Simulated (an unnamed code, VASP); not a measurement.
**Two plane-wave programs on Hf**

File INCAR:

```
ALGO = Normal ; EDIFF = 1E-6
ENCUT = 520 ; GGA = PE
ISIF = 2 ; ISMEAR = -1
LASPH = True ; LCHARG = False
LREAL = False ; LWAVE = False
NBANDS = 17 ; NELM = 80
PREC = Accurate ; SIGMA = 0.1
```

File KPOINTS:

```
k-points
0
Gamma
  19 19 10
```

POSCAR

```
Hf
1.0
    3.0708266931      0.0000000000      0.0000000000
   -1.5354133466      2.6594139269      0.0000000000
    0.0000000000      0.0000000000      4.8621619066
Hf
2
Direct
    0.3333333333      0.6666666667      0.2500000000
    0.6666666667      0.3333333333      0.7500000000
```

Input for the unnamed code:

```yaml
crystal:
  lattice:
    - [3.0708266931, 0.0, 0.0]
    - [-1.5354133466, 2.6594139269, 0.0]
    - [0.0, 0.0, 4.8621619066]
  atoms:
    - { symbol: Hf, position: [0.3333333333, 0.6666666667, 0.25] }
    - { symbol: Hf, position: [0.6666666667, 0.3333333333, 0.75] }
hamiltonian:
  xc: pbe
  pseudopotentials:
    kind: paw
    paw:
      Hf: "pseudopotentials/Hf.paw"
basis:
  ecutwfc: 420
  fft_grid_basis: typed
kpoints:
  mp_grid: { grid: [19, 19, 10], shift: [0, 0, 0] }
magnetization:
  spin_polarized: false
scf:
  occupations: { method: fermi_dirac, width: 0.1 }
output:
  stress: true
```

Alike in both runs: task single point; functional PBE; k mesh 19 × 19 × 10; occupations fermi-dirac, width 0.1 eV; no spin polarisation.

```csv
,VASP,unnamed code
version,VASP 6.6.1,unnamed code
potentials or method,"VASP PAW PBE potentials, release 64 (Hf_pv)","plane waves (420 eV) with PAW, scalar-relativistic"
plane-wave cutoff (eV),520,420
valence electrons in the cell,20,52
```

The unnamed code gave:

- pressure (GPa): 16.9
- traceless stress, the component that is largest in VASP (GPa): 0.59

**Question.** Estimate VASP's values.

**Answer.** Pressure (GPa): 16.4; traceless stress, the component that is largest in VASP (GPa): 0.49.

With one functional, cell and mesh, what is left measures potentials, basis and numerics. VASP's potentials hold 20 valence electrons a cell and the unnamed code's 52, so a difference there can come from the potentials and not from the codes.

Spin-orbit coupling is off throughout.
